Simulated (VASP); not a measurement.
Wanted: the native input for a VASP 6.6.1 run.

- Task: relaxation of cell and atoms
- Functional: PBE
- Potentials or basis: VASP PAW PBE potentials, release 64 (P, C)
- Cutoff: 600 eV
- k mesh: 10 × 10 × 10
- Occupations: gaussian, width 0.1 eV
- Spin: no spin polarisation
- Dipole correction: no
- Further INCAR settings: ALGO = Normal; EDIFF = 1e-06; IBRION = 2; EDIFFG = -0.01; NSW = 100; ISIF = 3

The structure of PC5 lies in POSCAR:

```
PC5
1.0
    0.0000000000      3.0297760365      3.0297760365
    3.0297760365      0.0000000000      3.0297760365
    3.0297760365      3.0297760365      0.0000000000
P C
1 5
Direct
    0.0000000000      0.0000000000      0.0000000000
    0.2500000000      0.2500000000      0.2500000000
    0.5915824043      0.5915824043      0.2252527870
    0.5915824043      0.2252527870      0.5915824043
    0.2252527870      0.5915824043      0.5915824043
    0.5915824043      0.5915824043      0.5915824043
```

The cell was generated, and may not be a known phase.

The input as run:

INCAR

```
SYSTEM = PC5
PREC     = Accurate       ! precision mode
ENCUT    = 600            ! plane-wave cutoff, eV
EDIFF    = 1E-6           ! SCF threshold, eV
ISMEAR   = 0              ! smearing method
SIGMA    = 0.1            ! smearing width, eV
LREAL    = .FALSE.        ! projectors in reciprocal space
LASPH    = .TRUE.         ! aspherical terms in the spheres
NELM     = 80             ! most SCF steps
ALGO     = Normal         ! electronic algorithm
ISIF     = 3              ! what is computed and relaxed
LWAVE    = .FALSE.        ! write WAVECAR
LCHARG   = .FALSE.        ! write CHGCAR
GGA      = PE             ! functional
IBRION   = 2              ! ionic algorithm
NSW      = 100            ! ionic steps
EDIFFG   = -0.01          ! ionic threshold
```

KPOINTS

```
Automatic mesh
0
G
  10 10 10
  0 0 0
```

Potentials or basis: VASP PAW PBE potentials, release 64 (P, C).

Run with:

```sh
$ cat potpaw_PBE.64/P/POTCAR potpaw_PBE.64/C/POTCAR > POTCAR
$ mpirun -np 1 vasp_std > vasp.out
```

Results of the run:

```json
{"Relaxed volume": "9.28 Å³/atom", "Relaxed cell": "a = 4.287 Å, b = 4.287 Å, c = 4.287 Å, α = 60.00°, β = 60.00°, γ = 60.00°", "Space group after relaxing (to 0.1 Å)": "F-43m (No. 216)", "Energy gained by relaxing": "0.1 meV/atom", "Ionic steps": "3", "Pressure after relaxing": "-0.1 GPa", "Largest force after relaxing": "0.006 eV/Å", "Band gap on the k mesh": "zero (an odd number of electrons rules out a gap without spin polarisation)"}
```

Caveat: an odd number of electrons without spin polarisation forces a metal; a magnetic or distorted state may lie lower.

Run time: 3 min on 1 thread of AMD EPYC 7R43 64-Core Processor (Zen 3) (shared host), peak memory 0.19 GiB.
